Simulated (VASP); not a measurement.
Input of a VASP 6.6.1 run:

INCAR

```
SYSTEM = HBr
  ALGO = Normal
  EDIFF = 1E-6
  ENCUT = 400
  GGA_COMPAT = .FALSE.
  ISIF = 2
  ISMEAR = -1
  LASPH = .TRUE.
  LCHARG = .FALSE.
  LREAL = .FALSE.
  LWAVE = .FALSE.
  NBANDS = 16
  NELM = 120
  PREC = Accurate
  SIGMA = 0.08
```

KPOINTS

```
k-points
0
G
  5 5 4
  0 0 0
```

POSCAR

```
HBr
1.0
    3.0600000000     -2.7200000000      0.0000000000
    3.0600000000      2.7200000000      0.0000000000
    0.0000000000      0.0000000000      5.6140000000
H Br
2 2
Direct
    0.9716595180      0.0495705474      0.1833811899
    0.0626174224      0.9061773489      0.7069713217
    0.7505192810      0.2482075163      0.0019873530
    0.2490484069      0.7523506127      0.4976045600
```

Potentials or basis: VASP PAW LDA potentials, release 64 (H, Br).

Launch:

```console
$ cat potpaw_LDA.64/H/POTCAR potpaw_LDA.64/Br/POTCAR > POTCAR
$ mpirun -np 1 vasp_std > vasp.out
```

(1) Estimate the pressure.

(2) Predict the band gap on the k mesh.

Answers

(1) -3.1 GPa.

(2) 3.86 eV.

Caveat: the cell stands under tension; forces of over 1 eV/Å act on the atoms, so gaps and moduli don't describe the material at rest.

The LDA single point behind this (4 atoms in its input) took 43 s on one MPI rank of Intel Xeon 8481C. The host was shared, so the time is rough.
